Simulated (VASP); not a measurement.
Write the native input for VASP 6.6.1 that does the following.

* Task: single point
* Functional: LDA
* Potentials or basis: VASP PAW LDA potentials, release 64 (H, C, Si)
* Cutoff: 520 eV
* k mesh: 3 × 3 × 1
* Occupations: gaussian, width 0.05 eV
* Spin: collinear spin
* Starting moments: [0.0, 0.0, 0.0, 0.0, 0.0, 0.0, 0.0, 0.0, 0.0, 0.0, 0.0, 0.0, 0.0, 0.0, 0.0, 0.0, -0.21, 0.0, 0.0, 0.0, 0.08] μB
* Dipole correction: no
* Further INCAR settings: ALGO = Normal; EDIFF = 1e-06; NBANDS = 56; NELMDL = -8

The structure of SiH4C16 lies in POSCAR:

```
SiH4C16
1.0
    5.0487420000      0.0000000000      0.0000000000
    2.5243710000      4.3723390000      0.0000000000
    0.0000000000      0.0000000000     15.6764260000
H C Si
4 16 1
Direct
    0.1666667848      0.1666666285      0.0637901139
    0.6666667848      0.1666666285      0.0637901139
    0.1666666285      0.6666667429      0.0637901139
    0.6666666285      0.6666667429      0.0637901139
    0.1666667848      0.1666666285      0.1339591052
    0.6666667848      0.1666666285      0.1339591052
    0.1666666285      0.6666667429      0.1339591052
    0.6666666285      0.6666667429      0.1339591052
   -0.1666666285      0.3333332571      0.1668292250
    0.3333333715      0.3333332571      0.1668292250
   -0.1666667848      0.8333333715      0.1668292250
    0.3333332152      0.8333333715      0.1668292250
   -0.1660070796      0.3321345852      0.2702892228
    0.3333372369      0.3334071306      0.2592000243
   -0.1660339469      0.8339941162      0.2702984086
    0.3321099384      0.8340179021      0.2702885849
    0.0000087998      0.0000386521      0.2893698474
    0.4964807882      0.0071128977      0.2970044320
    0.0070750640      0.4965200548      0.2970027097
    0.4965026879      0.4965442981      0.2970090249
    0.3333272200      0.3335285759      0.3865772084
```

These files were run (other wordings do the same):

INCAR

```
PREC = Accurate
ENCUT = 520
EDIFF = 1E-6
ISMEAR = 0
SIGMA = 0.05
LREAL = F
LASPH = T
NELM = 200
ALGO = Normal
ISIF = 2
LWAVE = F
LCHARG = F
ISPIN = 2
MAGMOM = 0 0 0 0 0 0 0 0 0 0 0 0 0 0 0 0 -0.21 0 0 0 0.08
LORBIT = 11
NBANDS = 56
GGA_COMPAT = F
NELMDL = -8
```

KPOINTS

```
Automatic mesh
0
Gamma
  3 3 1
```

Potentials or basis: VASP PAW LDA potentials, release 64 (H, C, Si).

The run is started by

```sh
$ cat potpaw_LDA.64/H/POTCAR potpaw_LDA.64/C/POTCAR potpaw_LDA.64/Si/POTCAR > POTCAR
$ mpirun -np 1 vasp_std > vasp.out
```

Results of the run:

```json
{
  "Largest force": "3.287 eV/Å",
  "Band gap on the k mesh": "0.04 eV",
  "Net moment": "0.00 μB per cell",
  "Valence electrons inside the program's atomic spheres": "H 0.68; C 2.59, 2.52, 2.61, 2.54, 2.64, 2.55 (each value once); Si 1.61"
}
```

Caveat: the k points lie up to 0.48 Å⁻¹ apart; there is no dipole correction, which matters where the two faces differ.

Wall time 16 min on 1 thread of Oxide Virtual Turin-like Processor, on a shared host, peak memory 0.43 GiB.
